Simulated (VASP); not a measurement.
# SmTa3Cl2 (P6/mmm) in VASP: a series of runs

Runs on SmTa3Cl2. Level: PBE. Tasks: single point.

All numbers are computed with VASP 6.6.1; they aren't measurements. Logs are shortened: lines on timing, memory, paths and dates and some standing lists are left out, and cuts for length are marked.

### 1 The cell of the first run

The structure is hexagonal, space group P6/mmm (No. 191). Conventional cell: a = 5.407 Å, b = 5.407 Å, c = 4.943 Å, α = 90.00°, β = 90.00°, γ = 120.00°. Within 4.1 Å of Sm (site symmetry 6/mmm) lie 6 Cl at 3.12 Å and 12 Ta at 3.66 Å. Ta (site symmetry mmm) has 4 Ta at 2.70 Å and 4 Cl at 2.92 Å and 4 Sm at 3.66 Å within 3.7 Å. Within 3.8 Å of Cl (site symmetry -6m2) lie 6 Ta at 2.92 Å and 3 Cl at 3.12 Å and 3 Sm at 3.12 Å.

The cell was built from a structure type or drawn by symmetry, and may not be a known phase.

### 2 Single point, PBE

INCAR reads:

```
SYSTEM = SmTa3Cl2
PREC = Accurate
ENCUT = 500
EDIFF = 1E-6
ISMEAR = 0
SIGMA = 0.2
LREAL = .FALSE.
LASPH = .TRUE.
NELM = 200
ALGO = Normal
ISIF = 2
LWAVE = .FALSE.
LCHARG = .FALSE.
GGA = PE
NBANDS = 38
GGA_COMPAT = .FALSE.
LMAXMIX = 6
```

KPOINTS reads:

```
regular mesh
0
G
  3 3 4
  0 0 0
```

POSCAR reads:

```
SmTa3Cl2
1.0
    5.4065608599      0.0000000000      0.0000000000
   -2.7032804300      4.6822190518      0.0000000000
    0.0000000000      0.0000000000      4.9428612698
Sm Ta Cl
1 3 2
Direct
    0.0000000000      0.0000000000      0.0000000000
    0.5000000000      0.0000000000      0.5000000000
    0.5000000000      0.5000000000      0.5000000000
    0.0000000000      0.5000000000      0.5000000000
    0.3333333333      0.6666666667      0.0000000000
    0.6666666667      0.3333333333      0.0000000000
```

Potentials or basis: VASP PAW PBE potentials, release 64 (Sm_3, Ta_pv, Cl), 4f in core.

Started as:

```bash
> cat potpaw_PBE.64/Sm_3/POTCAR potpaw_PBE.64/Ta_pv/POTCAR potpaw_PBE.64/Cl/POTCAR > POTCAR
> mpirun -np 1 vasp_std > vasp.out
```

OUTCAR:

```text
SYSTEM = SmTa3Cl2
   PREC = Accurate
   ENCUT = 500
   EDIFF = 1E-6
   ISMEAR = 0
   LREAL = .FALSE.
   LASPH = .TRUE.
   NELM = 200
   ISIF = 2
   GGA = PE

 ion  position               nearest neighbor table
   1  0.000  0.000  0.000-   5 3.12   6 3.12   6 3.12   5 3.12   6 3.12   5 3.12   3 3.66   3 3.66
                             3 3.66   3 3.66   2 3.66   2 3.66   2 3.66   2 3.66   4 3.66   4 3.66
   2  0.500  0.000  0.500-   4 2.70   4 2.70   3 2.70   3 2.70   5 2.92   6 2.92   5 2.92   6 2.92
                             1 3.66   1 3.66   1 3.66   1 3.66
   3  0.500  0.500  0.500-   4 2.70   4 2.70   2 2.70   2 2.70   5 2.92   6 2.92   5 2.92   6 2.92
                             1 3.66   1 3.66   1 3.66   1 3.66
   4  0.000  0.500  0.500-   2 2.70   2 2.70   3 2.70   3 2.70   5 2.92   6 2.92   5 2.92   6 2.92
                             1 3.66   1 3.66   1 3.66   1 3.66
   5  0.333  0.667  0.000-   4 2.92   4 2.92   2 2.92   2 2.92   3 2.92   3 2.92   1 3.12   1 3.12
                             1 3.12
   6  0.667  0.333  0.000-   4 2.92   4 2.92   2 2.92   2 2.92   3 2.92   3 2.92   1 3.12   1 3.12
                             1 3.12

  LATTYP: Found a hexagonal cell.
 ALAT       =     5.4065608599
 C/A-ratio  =     0.9142339091

  Lattice vectors:

 A1 = (   5.4065608599,   0.0000000000,   0.0000000000)
 A2 = (  -2.7032804300,   4.6822190518,   0.0000000000)
 A3 = (   0.0000000000,   0.0000000000,   4.9428612698)

Analysis of symmetry for initial positions (statically):
=====================================================================
 Subroutine PRICEL returns:
 Original cell was already a primitive cell.

 Routine SETGRP: Setting up the symmetry group for a
 hexagonal supercell.

 Subroutine GETGRP returns: Found 24 space group operations
 (whereof 24 operations were pure point group operations)
 out of a pool of 24 trial point group operations.

The static configuration has the point symmetry D_6h.

Analysis of symmetry for dynamics (positions and initial velocities):
=====================================================================
 Subroutine PRICEL returns:
 Original cell was already a primitive cell.

 Routine SETGRP: Setting up the symmetry group for a
 hexagonal supercell.

 Subroutine GETGRP returns: Found 24 space group operations
 (whereof 24 operations were pure point group operations)
 out of a pool of 24 trial point group operations.

The dynamic configuration has the point symmetry D_6h.

 Subroutine INISYM returns: Found 24 space group operations
 (whereof 24 operations are pure point group operations),
 and found     1 'primitive' translations

----------------------------------------------------------------------------------------

                                     Primitive cell

  volume of cell :     125.1271

  direct lattice vectors                    reciprocal lattice vectors
     5.406560860  0.000000000  0.000000000     0.184960463  0.106786973  0.000000000
    -2.703280430  4.682219052  0.000000000     0.000000000  0.213573946  0.000000000
     0.000000000  0.000000000  4.942861270     0.000000000  0.000000000  0.202311970

  length of vectors
     5.406560860  5.406560860  4.942861270     0.213573946  0.213573946  0.202311970

  position of ions in fractional coordinates (direct lattice)
     0.000000000  0.000000000  0.000000000
     0.500000000  0.000000000  0.500000000
     0.500000000  0.500000000  0.500000000
     1.000000000  0.500000000  0.500000000
     0.333333333  0.666666667  0.000000000
     0.666666667  0.333333333  0.000000000

  ion indices of the primitive-cell ions
   primitive index   ion index
                 1           1
                 2           2
                 3           3
                 4           4
                 5           5
                 6           6

----------------------------------------------------------------------------------------

 KPOINTS: regular mesh

Automatic generation of k-mesh.
 Grid dimensions read from file:
 generate k-points for:    3    3    4

 Generating k-lattice:

  Cartesian coordinates                     Fractional coordinates (reciprocal lattice)
     0.061653488  0.035595658  0.000000000     0.333333333 -0.000000000  0.000000000
     0.000000000  0.071191315  0.000000000     0.000000000  0.333333333  0.000000000
     0.000000000  0.000000000  0.050577992     0.000000000  0.000000000  0.250000000

  Length of vectors
     0.071191315  0.071191315  0.050577992

  Shift w.r.t. Gamma in fractional coordinates (k-lattice)
     0.000000000  0.000000000  0.000000000

 Subroutine IBZKPT returns following result:
 ===========================================

 Found      9 irreducible k-points:

 Following reciprocal coordinates:
            Coordinates               Weight
  0.000000  0.000000  0.000000      1.000000
  0.333333 -0.000000  0.000000      6.000000
  0.333333  0.333333  0.000000      2.000000
  0.000000  0.000000  0.250000      2.000000
  0.333333 -0.000000  0.250000     12.000000
  0.333333  0.333333  0.250000      4.000000
  0.000000  0.000000  0.500000      1.000000
  0.333333 -0.000000  0.500000      6.000000
  0.333333  0.333333  0.500000      2.000000
   k-points           NKPTS =      9   k-points in BZ     NKDIM =      9   number of bands    NBANDS=     38
   number of dos      NEDOS =    301   number of ions     NIONS =      6
   total plane-waves  NPLWV =  57600
   dimension x,y,z NGX =    40 NGY =   40 NGZ =   36
   dimension x,y,z NGXF=    80 NGYF=   80 NGZF=   72
   ions per type =               1   3   2
   NGX,Y,Z   is equivalent  to a cutoff of  12.30, 12.30, 12.11 a.u.
   NGXF,Y,Z  is equivalent  to a cutoff of  24.60, 24.60, 24.22 a.u.
 SYSTEM =  SmTa3Cl2
   PREC   = accura    normal or accurate (medium, high low for compatibility)
   ISTART =      0    job   : 0-new  1-cont  2-samecut
   ICHARG =      2    charge: 1-file 2-atom 10-const
   ISPIN  =      1    spin polarized calculation?
   LNONCOLLINEAR =      F non collinear calculations
   LSORBIT =      F    spin-orbit coupling
   LASPH  =      T    aspherical Exc in radial PAW
   ENCUT  =  500.0 eV  36.75 Ry    6.06 a.u.   9.86  9.86  9.01*2*pi/ulx,y,z
   NELM   =    200;   NELMIN=  2; NELMDL= -5     # of ELM steps
   EDIFF  = 0.1E-05   stopping-criterion for ELM
   LREAL  =      F    real-space projection
   EDIFFG = 0.1E-04   stopping-criterion for IOM
   NSW    =      0    number of steps for IOM
   IBRION =     -1    ionic relax: 0-MD 1-quasi-New 2-CG
   NFREE  =      0    steps in history (QN), initial steepest desc. (CG)
   ISIF   =      2    stress and relaxation
   ISYM   =      2    0-nonsym 1-usesym 2-fastsym
   POTIM  = 0.5000    time-step for ionic-motion
   TEBEG  =    0.0;   TEEND  =   0.0 temperature during run
   PSTRESS=    0.0 pullay stress
   NELECT =      58.0000    total number of electrons
   NUPDOWN=      -1.0000    fix difference up-down
   EMIN   =  10.00;   EMAX   =-10.00  energy-range for DOS
   EFERMI =   0.00;   METHOD = LEGACY
   ISMEAR =     0;   SIGMA  =   0.20  broadening in eV -4-tet -1-fermi 0-gaus
   EFERMI_NEDOS =   21; number of points for ismear=-14 and -15
   IALGO  =     38    algorithm
   IMIX   =      4    mixing-type and parameters
     AMIX     =   0.40;   BMIX     =  1.00
     AMIX_MAG =   1.60;   BMIX_MAG =  1.00
  volume/ion in A,a.u.               =      20.85       140.73
  Fermi-wavevector in a.u.,A,eV,Ry     =   1.266972  2.394230 21.840324  1.605219
  Thomas-Fermi vector in A             =   2.400145
   LORBIT       =      0    0 simple, 1 ext, 2 COOP (PROOUT), +10 PAW based schemes
   GGA     = PE    functional components
   LHFCALC =     F    Hartree Fock is set to
   AEXX    =    0.0000 exact exchange contribution
   IVDW    =     0    specifies the selected vdW correction
   LEPSILON=     F    determine dielectric tensor
   LRPA    =     F    only Hartree local field effects (RPA)
 non-spin polarized calculation
 Gauss-broadening in eV      SIGMA  =   0.20
  energy-cutoff  :      500.00
  volume of cell :      125.13
 maximum number of plane-waves:      3210
 NGX is ok and might be reduce to    40
   NGX = 19   NGY = 19   NGZ = 19

 number of electron      58.0000014 magnetization

 Free energy of the ion-electron system (eV)
  ---------------------------------------------------
  ext. energy  EPLUGINS =         0.00000000
  ---------------------------------------------------
  free energy    TOTEN  =       -41.88545522 eV

  energy without entropy =      -41.79146180  energy(sigma->0) =      -41.83845851

 E-fermi :   5.9715     XC(G=0): -11.1175

 val. band max:        5.9132011849   @ k =   0.0000   0.0000   0.5000
 cond. band min:       5.9749747939   @ k =   0.3333  -0.0000   0.0000
 fundamental gap:      0.0617736090
 Fermi energy:         5.9714836935

 k-point     1 :       0.0000    0.0000    0.0000
  band No.  band energies     occupation
      1     -35.9767      2.00000
      2     -29.4431      2.00000
      3     -28.9997      2.00000
      4     -28.7879      2.00000
      5     -28.7879      2.00000
      6     -28.7665      2.00000
[... 30 lines left out ...]
     37       9.1412      0.00000
     38       9.1413      0.00000

 k-point     2 :       0.3333   -0.0000    0.0000
  band No.  band energies     occupation
      1     -35.9765      2.00000
      2     -29.1796      2.00000
      3     -28.9511      2.00000
      4     -28.8167      2.00000
      5     -28.7667      2.00000
      6     -28.7069      2.00000
[... 30 lines left out ...]
     37       8.3392      0.00000
     38       8.4673      0.00000

 k-point     3 :       0.3333    0.3333    0.0000
  band No.  band energies     occupation
      1     -35.9764      2.00000
      2     -28.8842      2.00000
      3     -28.8842      2.00000
      4     -28.8075      2.00000
      5     -28.8075      2.00000
      6     -28.7670      2.00000
[... 30 lines left out ...]
     37       8.1770      0.00000
[... 166 lines left out ...]
 k-point     8 :       0.3333   -0.0000    0.5000
  band No.  band energies     occupation
      1     -35.9762      2.00000
      2     -29.1785      2.00000
      3     -28.9563      2.00000
      4     -28.8196      2.00000
      5     -28.7688      2.00000
      6     -28.7069      2.00000
[... 30 lines left out ...]
     37       8.1926      0.00000
     38       8.8782      0.00000

 k-point     9 :       0.3333    0.3333    0.5000
  band No.  band energies     occupation
      1     -35.9760      2.00000
      2     -28.8885      2.00000
      3     -28.8885      2.00000
      4     -28.8068      2.00000
      5     -28.8068      2.00000
      6     -28.7688      2.00000
[... 30 lines left out ...]
     37       8.1903      0.00000
     38       8.4721      0.00000

------------------------ aborting loop because EDIFF is reached ----------------------------------------

  FORCE on cell =-STRESS in cart. coord.  units (eV):
  Direction    XX          YY          ZZ          XY          YZ          ZX
  --------------------------------------------------------------------------------------
  -------------------------------------------------------------------------------------
  Total       -0.1987565     -0.1987565      0.1723600      0.0000000      0.0000000      0.0000000
  in kB       -2.5449580     -2.5449580      2.2069675      0.0000000      0.0000000      0.0000000
  external PRESSURE =      -0.9609828 kB  Pullay stress =       0.0000000 kB

 VOLUME and BASIS-vectors are now :
 -----------------------------------------------------------------------------
  energy-cutoff  :      500.00
  volume of cell :      125.13
      direct lattice vectors                 reciprocal lattice vectors
     5.406560860  0.000000000  0.000000000     0.184960463  0.106786973  0.000000000
    -2.703280430  4.682219052  0.000000000     0.000000000  0.213573946  0.000000000
     0.000000000  0.000000000  4.942861270     0.000000000  0.000000000  0.202311970

 POSITION                                       TOTAL-FORCE (eV/Angst)
 -----------------------------------------------------------------------------------
      0.00000      0.00000      0.00000         0.000000      0.000000      0.000000
      2.70328      0.00000      2.47143         0.000000      0.000000      0.000000
      1.35164      2.34111      2.47143         0.000000      0.000000      0.000000
     -1.35164      2.34111      2.47143         0.000000      0.000000      0.000000
     -0.00000      3.12148      0.00000         0.000000      0.000000     -0.000000
      2.70328      1.56074      0.00000        -0.000000     -0.000000      0.000000
 -----------------------------------------------------------------------------------
    total drift:                               -0.000000     -0.000000     -0.000000

  FREE ENERGIE OF THE ION-ELECTRON SYSTEM (eV)
  ---------------------------------------------------
  free  energy   TOTEN  =       -41.8854552186 eV

  energy  without entropy=      -41.7914618022  energy(sigma->0) =      -41.83845851
```

It took 36 s on 1 thread of Intel Xeon Platinum 8259CL at 2.50GHz (Skylake/Cascade Lake), shared host; peak memory 0.24 GiB.

Results:

| Item | Value |
| --- | --- |
| Free energy | -41.8855 eV |
| Pressure | -0.1 GPa |
| Band gap on the k mesh | zero (bands 29 and 30 overlap by 1.61 eV) |

Levels at points of the mesh, in eV from the Fermi level:
| k point | band 26 | band 27 | band 28 | band 29 | band 30 | band 31 | band 32 | band 33 | band 34 | band 35 |
| --- | --- | --- | --- | --- | --- | --- | --- | --- | --- | --- |
| (0.00, 0.00, 0.00) | -2.26 | -2.26 | -0.26 | 0.85 | 2.39 | 2.39 | 2.41 | 2.85 | 2.85 | 3.13 |
| (0.00, 0.00, 0.50) | -2.41 | -0.42 | -0.42 | -0.06 | -0.06 | 0.02 | 0.02 | 0.50 | 2.28 | 2.91 |

Caveat: the k points lie up to 0.45 Å⁻¹ apart, too coarse for converged energies and pressures of a metal; spin-orbit coupling is left out, which moves the levels of the heavy elements; the 4f electrons are frozen in the core, so they carry no moment and show no levels; the run has no spin polarisation.

### 3 Single point, PBE

This run uses another cell than the first one, of 27.20 Å³/atom.

INCAR is that of step 2.

KPOINTS is that of step 2.

POSCAR reads:

```
SmTa3Cl2
1.0
    8.0244571165      0.0000000000      0.0000000000
   -4.0122285582      6.9493837144      0.0000000000
    0.0000000000      0.0000000000      2.9266335875
Sm Ta Cl
1 3 2
Direct
    0.0000000000      0.0000000000      0.0000000000
    0.5000000000      0.0000000000      0.0000000000
    0.0000000000      0.5000000000      0.0000000000
    0.5000000000      0.5000000000      0.0000000000
    0.3333333333      0.6666666667      0.0000000000
    0.6666666667      0.3333333333      0.0000000000
```

Potentials or basis: VASP PAW PBE potentials, release 64 (Sm_3, Ta_pv, Cl), 4f in core.

Started as:

```bash
> cat potpaw_PBE.64/Sm_3/POTCAR potpaw_PBE.64/Ta_pv/POTCAR potpaw_PBE.64/Cl/POTCAR > POTCAR
> mpirun -np 1 vasp_std > vasp.out
```

Run time: 47 s. Hardware: 1 thread of Intel Xeon Platinum 8259CL at 2.50GHz (Skylake/Cascade Lake), shared host; peak memory 0.29 GiB.

It converged, with:

```yaml
Free_energy: -35.8223 eV
Pressure: 0.3 GPa
Band_gap_on_the_k_mesh: zero (bands 29 and 30 overlap by 0.61 eV)
```

Stress tensor (GPa, compression positive):
```
0.46 0.00 0.00
0.00 0.46 0.00
0.00 0.00 0.12
```

Levels at points of the mesh, in eV from the Fermi level:
| k point | band 25 | band 26 | band 27 | band 28 | band 29 | band 30 | band 31 | band 32 | band 33 | band 34 |
| --- | --- | --- | --- | --- | --- | --- | --- | --- | --- | --- |
| (0.00, 0.00, 0.00) | -1.94 | -1.44 | -1.44 | -1.02 | 0.21 | 0.21 | 0.39 | 0.39 | 1.20 | 2.21 |
| (0.00, 0.00, 0.50) | -1.08 | -0.62 | -0.40 | -0.40 | -0.39 | 0.35 | 0.35 | 1.27 | 1.27 | 1.28 |

Caveat: the k points lie up to 0.54 Å⁻¹ apart, too coarse for converged energies and pressures of a metal; spin-orbit coupling is left out, which moves the levels of the heavy elements; the 4f electrons are frozen in the core, so they carry no moment and show no levels; the run has no spin polarisation. Spin polarisation is off, so any magnetic state and its effect on volume and gap are missing.

### 4 Single point, PBE

This run uses another cell than the first one, of 33.51 Å³/atom.

INCAR reads:

```
SYSTEM = SmTa3Cl2
ALGO     = Normal         ! electronic algorithm
EDIFF    = 1E-6           ! SCF threshold, eV
ENCUT    = 500            ! plane-wave cutoff, eV
GGA      = PE             ! functional
GGA_COMPAT= .False.      
ISIF     = 2              ! what is computed and relaxed
ISMEAR   = 0              ! smearing method
LASPH    = .True.         ! aspherical terms in the spheres
LCHARG   = .False.        ! write CHGCAR
LMAXMIX  = 6              ! l up to which the mixer works
LREAL    = .False.        ! projectors in reciprocal space
LWAVE    = .False.        ! write WAVECAR
NBANDS   = 38             ! bands
NELM     = 200            ! most SCF steps
PREC     = Accurate       ! precision mode
SIGMA    = 0.2            ! smearing width, eV
```

KPOINTS reads:

```
k-points
0
Gamma
  4 4 3
  0 0 0
```

POSCAR reads:

```
SmTa3Cl2
1.0
    5.4089905802     -0.0000000032      0.0000000000
   -2.7044952873      4.6843232528      0.0000000000
    0.0000000000      0.0000000000      7.9361343032
Sm Ta Cl
1 3 2
Direct
    0.0000000000      0.0000000000      0.5000000000
    0.5000000000      0.0000000000      0.0000000000
    0.0000000000      0.5000000000      0.0000000000
    0.5000000000      0.5000000000      0.0000000000
    0.0000000000      0.0000000000      0.1740458595
    0.0000000000      0.0000000000      0.8259541405
```

Started as:

```bash
> cat potpaw_PBE.64/Sm_3/POTCAR potpaw_PBE.64/Ta_pv/POTCAR potpaw_PBE.64/Cl/POTCAR > POTCAR
> mpirun -np 1 vasp_std > vasp.out
```

Wall time 62 s (1 thread of Intel Xeon Platinum 8259CL at 2.50GHz (Skylake/Cascade Lake), shared host); peak memory 0.32 GiB.

Results (log left out):

| Property | Result |
| --- | --- |
| Free energy | -36.1274 eV |
| Pressure | 0.4 GPa |
| Largest force | 0.011 eV/Å |
| Band gap on the k mesh | zero (bands 29 and 30 overlap by 0.51 eV) |

Forces on the atoms (eV/Å):
```
Sm   0.000  0.000  0.000
Ta   0.000  0.000  0.000
Ta   0.000  0.000  0.000
Ta   0.000  0.000  0.000
Cl   0.000  0.000 -0.011
Cl   0.000  0.000  0.011
```

Stress tensor (GPa, compression positive):
```
0.23 0.00 0.00
0.00 0.23 0.00
0.00 0.00 0.71
```

Levels at points of the mesh, in eV from the Fermi level:
```csv
k point,band 25,band 26,band 27,band 28,band 29,band 30,band 31,band 32,band 33,band 34
"(0.00, 0.00, 0.00)",-2.63,-2.26,-0.67,-0.10,0.22,0.22,0.28,0.28,0.34,1.39
"(0.50, 0.00, 0.00)",-1.68,-0.38,-0.20,-0.18,-0.13,-0.04,0.59,0.66,0.71,0.83
```

Caveat: spin-orbit coupling is left out, which moves the levels of the heavy elements; the 4f electrons are frozen in the core, so they carry no moment and show no levels; the run has no spin polarisation.

### 5 The runs side by side

```tsv
cell	k mesh	gap on the mesh (eV)	pressure (GPa)
a = 5.407, b = 5.407, c = 4.943 Å, angles 90.0, 90.0, 120.0°, 6 atoms, atomic positions A	3 × 3 × 4	none	-0.1
a = 8.024, b = 8.024, c = 2.927 Å, angles 90.0, 90.0, 120.0°, 6 atoms, atomic positions B	3 × 3 × 4	none	0.3
a = 5.409, b = 5.409, c = 7.936 Å, angles 90.0, 90.0, 120.0°, 6 atoms, atomic positions C	4 × 4 × 3	none	0.4
```

Alike in all rows: task single point; level PBE; potentials or basis VASP PAW PBE potentials, release 64 (Sm_3, Ta_pv, Cl), 4f in core; no spin polarisation; cutoff (eV) 500; smearing gaussian 0.2 eV.

Caveats: some runs use coarse meshes; spin-orbit coupling is left out, which moves the levels of the heavy elements; the 4f electrons are frozen in the core, so they carry no moment and show no levels; the run has no spin polarisation.

Total energies depend on the potentials used, so only differences within one code and one set of settings carry meaning.
